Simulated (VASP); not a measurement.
A run of VASP 6.6.1 is set up as follows.

File POSCAR:

```
Si18N23
1.0
    7.6247150000      0.0000000000      0.0000000000
   -3.8123570000      6.6031970000      0.0000000000
    0.0000000000      0.0000000000      8.7312990000
Si N
18 23
Direct
    0.1694600000      0.7647100000      0.0833400000
    0.2033400000      0.7742700000      0.3806800000
    0.2031500000      0.7741300000      0.7860000000
    0.2330300000      0.4098200000      0.0833900000
    0.2354500000      0.4058800000      0.4136500000
    0.2354900000      0.4059500000      0.7531000000
    0.5976100000      0.8292500000      0.0833200000
    0.6073600000      0.8379100000      0.4165100000
    0.6071800000      0.8379100000      0.7501900000
    0.8301500000      0.2365900000      0.2495200000
    0.8329500000      0.2378000000      0.5833200000
    0.8301200000      0.2365900000      0.9171100000
    0.7602800000      0.5892300000      0.2506700000
    0.6372300000      0.5310000000      0.5832900000
    0.7601400000      0.5892300000      0.9159100000
    0.4060200000      0.1771800000      0.2460300000
    0.4066800000      0.1524200000      0.5833400000
    0.4058500000      0.1770900000      0.9206200000
    0.3342000000      0.6716100000      0.0833700000
    0.3406300000      0.6680000000      0.4225300000
    0.3405500000      0.6680000000      0.7441200000
    0.6647000000      0.3309500000      0.2529400000
    0.6622300000      0.3236500000      0.5833700000
    0.6645800000      0.3308900000      0.9136700000
    0.3238100000      0.0274600000      0.0833200000
    0.3176600000      0.0238900000      0.4143600000
    0.3173100000      0.0237000000      0.7522700000
    0.9730700000      0.3048900000      0.0833600000
    0.9776400000      0.3069100000      0.4186600000
    0.9777000000      0.3070600000      0.7480800000
    0.6995300000      0.6700700000      0.0833300000
    0.6981200000      0.6699800000      0.7479700000
    0.6721300000      0.9737800000      0.2501700000
    0.6709100000      0.9769000000      0.5833400000
    0.6718700000      0.9738100000      0.9164500000
    0.0223100000      0.6895900000      0.2482000000
    0.6984400000      0.6700900000      0.4187200000
    0.0221500000      0.6897700000      0.9184800000
    0.3052700000      0.3355600000      0.2490900000
    0.3433400000      0.3560600000      0.5833000000
    0.3052600000      0.3356100000      0.9176400000
```

INCAR.step1

```
SYSTEM = Si18N23
ALGO = Normal
EDIFF = 1E-5
ENCUT = 580
GGA = PE
GGA_COMPAT = .False.
ISMEAR = -1
ISYM = 0
LASPH = .True.
LCHARG = .False.
LREAL = Auto
LWAVE = .True.
NBANDS = 120
NELECT = 184.0
NELM = 120
PREC = Accurate
SIGMA = 0.05
```

File INCAR.step2:

```
SYSTEM = Si18N23
ALGO = Normal
EDIFF = 1E-6
ENCUT = 580
GGA_COMPAT = .False.
ISIF = 2
ISMEAR = -1
ISTART = 1
ISYM = 0
LASPH = .True.
LCHARG = .True.
LELF = .True.
LMIXTAU = .True.
LREAL = Auto
LVHAR = .True.
LWAVE = .False.
METAGGA = R2SCAN
NBANDS = 120
NELECT = 184.0
NELM = 120
PREC = Accurate
SIGMA = 0.05
```

File KPOINTS:

```
Automatic mesh
0
Gamma
  1 1 1
  0.25 0.25 0.25
```

Potentials or basis: VASP PAW PBE potentials, release 64 (Si, N).

Run with:

```console
$ cat potpaw_PBE.64/Si/POTCAR potpaw_PBE.64/N/POTCAR > POTCAR
$ cp INCAR.step1 INCAR
$ mpirun -np 1 vasp_std > vasp.out
$ cp INCAR.step2 INCAR
$ mpirun -np 1 vasp_std > vasp.out
```

(1) What does it give for the largest force?

Answers

(1) 0.368 eV/Å.

Caveat: the cell carries a net charge on a neutralising background, which shifts energy and pressure; the PAW data sets were made with another functional, which shifts forces and pressure a little.

Run time: the r2SCAN single point behind this (41 atoms in its input) took 72 min of wall time on one MPI rank of Intel Xeon 8259CL. The host was shared with other jobs, which can slow a run.
